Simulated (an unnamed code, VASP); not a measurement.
**NaC4: VASP beside the unnamed code**

```xyz
5
Lattice="2.5330 0.0000 0.0000 0.0000 4.6869 0.0000 0.0000 0.0000 4.3243" Properties=species:S:1:pos:R:3 pbc="T T T"
Na    0.0000    2.3434    0.0000
C     0.0000    0.0000    1.4482
C     1.2665    0.0000    3.6002
C     1.2665    0.0000    0.7241
C     0.0000    0.0000    2.8761
```

Alike in both runs: functional PBE; k mesh 8 × 6 × 4; occupations gaussian, width 0.1 eV; no spin polarisation.

The unnamed code relaxed the structure, and its values are those at the end. VASP's run is a single point on that final structure, the one shown.

|  | VASP | unnamed code |
| --- | --- | --- |
| version | VASP 6.6.1 | unnamed code |
| potentials or method | VASP PAW PBE potentials, release 64 (Na_sv, C) | scalar-relativistic, plane waves, PAW |
| plane-wave cutoff (eV) | 1130 | 420 |
| valence electrons in the cell | 25 | 25 |

The unnamed code gave:

```
gap on the k mesh at the Fermi level (eV) : none
pressure (GPa)                            : 0.0
rms of the force components (eV/Å)        : 0.011
```

Estimate VASP's values.

gap on the k mesh at the Fermi level (eV): none; pressure (GPa): -0.1; rms of the force components (eV/Å): 0.010.

A gap of «none» marks a metal or a gap that the smearing closes. The functional is the same, so the differences come from potentials, cutoffs and numerics.

The k mesh is coarse, so the values compare programs but aren't converged.

How long it took:

- unnamed code: 53 s of wall time on 1 thread of an Arm Neoverse V1, started by `dft run input.yaml --threads 1 --pin off --max-ram 2048MiB --backend cpu --events-out ev --progress --plain --runs-dir out`.

Each time is that of a single run on a host shared with other jobs, which can slow it. The unnamed code's time covers its whole relaxation, of 17 steps. The unnamed code was a development build. These times show the scale of the cost.
